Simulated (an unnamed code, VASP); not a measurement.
## MoS2 in VASP and in the unnamed code

```
Mo S
1.0
     3.09431    0.00000    0.00000
    -1.54716    2.76137    0.00000
     0.00000    0.00000   12.57882
Mo S
2 4
Direct
  0.33333 0.66667 0.25000
  0.66667 0.33333 0.75000
  0.33333 0.66667 0.62605
  0.66667 0.33333 0.12605
  0.33333 0.66667 0.87395
  0.66667 0.33333 0.37395
```

Change from the starting cell: strain -0.0150 x Voigt [1, -1, 0, 0, 0, 0], atoms carried along.

Alike in both runs: task single point; functional PBEsol; k mesh 12 × 12 × 2; occupations gaussian, width 0.05 eV; no spin polarisation.

|  | VASP | unnamed code |
| --- | --- | --- |
| version | VASP 6.6.1 | unnamed code |
| potentials or method | VASP PAW PBE potentials, release 64 (Mo_sv, S) | scalar-relativistic, plane waves, PAW |
| plane-wave cutoff (eV) | 520 | 420 |
| valence electrons in the cell | 52 | 52 |

```tsv
	VASP	unnamed code	unnamed code less VASP
gap on the k mesh at the Fermi level (eV)	1.00	0.99	-0.015
least direct gap on the mesh (eV)	1.74	1.74	-0.005
pressure (GPa)	0.1	0.1	+0.02
traceless stress, the component that is largest in VASP (GPa)	2.88	2.86	-0.017
rms of the force components (eV/Å)	0.078	0.079	+0.0002
```

VASP's potentials were made for PBE, not for PBEsol. Atom by atom the forces differ by 0.001 eV/Å (rms over components).

Run times:

|  | VASP | unnamed code |
| --- | --- | --- |
| wall time | not given | 10 s |
| run on | 1 core | 1 thread |
| processor | AMD EPYC 9R45 (Zen 5) | Intel Xeon Platinum 8488C (Sapphire Rapids) |
| launch command | `mpirun -np 1 vasp_std > vasp.out` | `dft run input.yaml --threads 1 --pin off --max-ram 2560MiB --backend cpu --events-out ev --progress --plain --runs-dir out` |

Each run was timed once on a shared host, so it is rough. A run may also have computed things that aren't shown. The unnamed code was a development build. These times show the scale of the cost.
